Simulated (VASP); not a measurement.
NdZrS2: single point with PBE

The system is NdZrS2.

```
CELL_PARAMETERS angstrom
3.44878 0.00000 0.00000
-1.72439 2.98673 0.00000
0.00000 0.00000 7.11096
ATOMIC_POSITIONS crystal
Nd 0.66667 0.33333 0.50000
Zr 0.66667 0.33333 0.00000
S 0.33333 0.66667 0.22571
S 0.33333 0.66667 0.77429
```

```
Program             : VASP 6.6.1
Task                : single point
Functional          : PBE
Potentials or basis : VASP PAW PBE potentials, release 64 (Nd_3, Zr_sv, S), 4f in core
Cutoff              : 500 eV
k mesh              : 12 × 12 × 6
Occupations         : gaussian, width 0.1 eV
Spin                : no spin polarisation
```

* Pressure: 16.7 GPa
* Band gap on the k mesh: zero (an odd number of electrons rules out a gap without spin polarisation)

Stress tensor (GPa, compression positive):
```
16.68  0.00  0.00
 0.00 16.68  0.00
 0.00  0.00 16.86
```

Levels at points of the mesh, in eV from the Fermi level:
| k point | band 16 | band 17 | band 18 | band 19 | band 20 | band 21 |
| --- | --- | --- | --- | --- | --- | --- |
| (0.00, 0.00, 0.00) | -2.68 | -2.24 | 0.69 | 0.69 | 2.22 | 2.29 |
| (0.50, 0.00, 0.00) | -2.89 | -1.91 | 0.18 | 2.34 | 3.38 | 3.61 |
| (0.00, 0.00, 0.50) | -3.01 | -0.02 | 0.28 | 0.97 | 0.97 | 1.29 |
| (0.50, 0.00, 0.50) | -3.62 | -0.78 | -0.39 | 2.07 | 2.33 | 3.16 |

Run time: 97 s on 1 thread of AMD EPYC 9R45 96-Core Processor (Zen 5) (shared host), peak memory 0.26 GiB.

Caveat: the cell stands under pressure; spin-orbit coupling is left out, which moves the levels of the heavy elements; the 4f electrons are frozen in the core, so they carry no moment and show no levels; an odd number of electrons without spin polarisation forces a metal; a magnetic or distorted state may lie lower; the run has no spin polarisation. Spin polarisation is off, so any magnetic state and its effect on volume and gap are missing.
